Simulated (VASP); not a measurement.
A run of VASP 6.6.1 is set up as follows.

The input INCAR:

```
ALGO = Normal ; EDIFF = 1E-6
ENCUT = 600 ; GGA = CA
GGA_COMPAT = F ; ISIF = 2
ISMEAR = 0 ; LASPH = T
LCHARG = F ; LREAL = Auto
LWAVE = F ; NBANDS = 86
NELM = 120 ; PREC = Accurate
SIGMA = 0.01
```

File KPOINTS:

```
Automatic mesh
0
Gamma
  2 2 2
  0.5 0.5 0.5
```

File POSCAR:

```
SiC
1.0
   -4.3291140174      4.3291140174     -4.3291140174
    4.3291140174     -4.3291140174     -4.3291140174
   -4.3291140174     -4.3291140174      4.3291140174
Si C
16 16
Direct
    0.5000000000      0.0000000000      0.2500000000
    0.2500000000      0.0000000000      0.5000000000
    0.0000000000      0.0000000000      0.7500000000
    0.7500000000      0.7500000000      0.2500000000
    0.7500000000      0.0000000000      0.0000000000
    0.5000000000      0.7500000000      0.5000000000
    0.2500000000      0.7500000000      0.7500000000
    0.0000000000      0.5000000000      0.2500000000
    0.0000000000      0.7500000000      0.0000000000
    0.7500000000      0.5000000000      0.5000000000
    0.5000000000      0.5000000000      0.7500000000
    0.2500000000      0.2500000000      0.2500000000
    0.2500000000      0.5000000000      0.0000000000
    0.0000000000      0.2500000000      0.5000000000
    0.7500000000      0.2500000000      0.7500000000
    0.5000000000      0.2500000000      0.0000000000
    0.5000000000      0.2500000000      0.2500000000
    0.2500000000      0.2500000000      0.5000000000
    0.0000000000      0.2500000000      0.7500000000
    0.7500000000      0.0000000000      0.2500000000
    0.7500000000      0.2500000000      0.0000000000
    0.5000000000      0.0000000000      0.5000000000
    0.2500000000      0.0000000000      0.7500000000
    0.0000000000      0.7500000000      0.2500000000
    1.0000000000      1.0000000000      1.0000000000
    0.7500000000      0.7500000000      0.5000000000
    0.5000000000      0.7500000000      0.7500000000
    0.2500000000      0.5000000000      0.2500000000
    0.2500000000      0.7500000000      0.0000000000
    0.0000000000      0.5000000000      0.5000000000
    0.7500000000      0.5000000000      0.7500000000
    0.5000000000      0.5000000000      0.0000000000
```

Potentials or basis: VASP PAW LDA potentials, release 64 (Si, C).

Launch:

```bash
$ cat potpaw_LDA.64/Si/POTCAR potpaw_LDA.64/C/POTCAR > POTCAR
$ mpirun -np 1 vasp_std > vasp.out
```

Task: Estimate the band gap on the k mesh.

Result: 2.64 eV.

Task: Estimate the pressure.

Result: 0.2 GPa.

Caveat: a shifted mesh leaves out Γ, where band edges can lie. A k mesh can miss the band edges.

The LDA single point behind this (32 atoms in its input) took 2.9 min of wall time on one MPI rank of AMD EPYC (Zen 3). The host was shared with other jobs, which can slow a run.
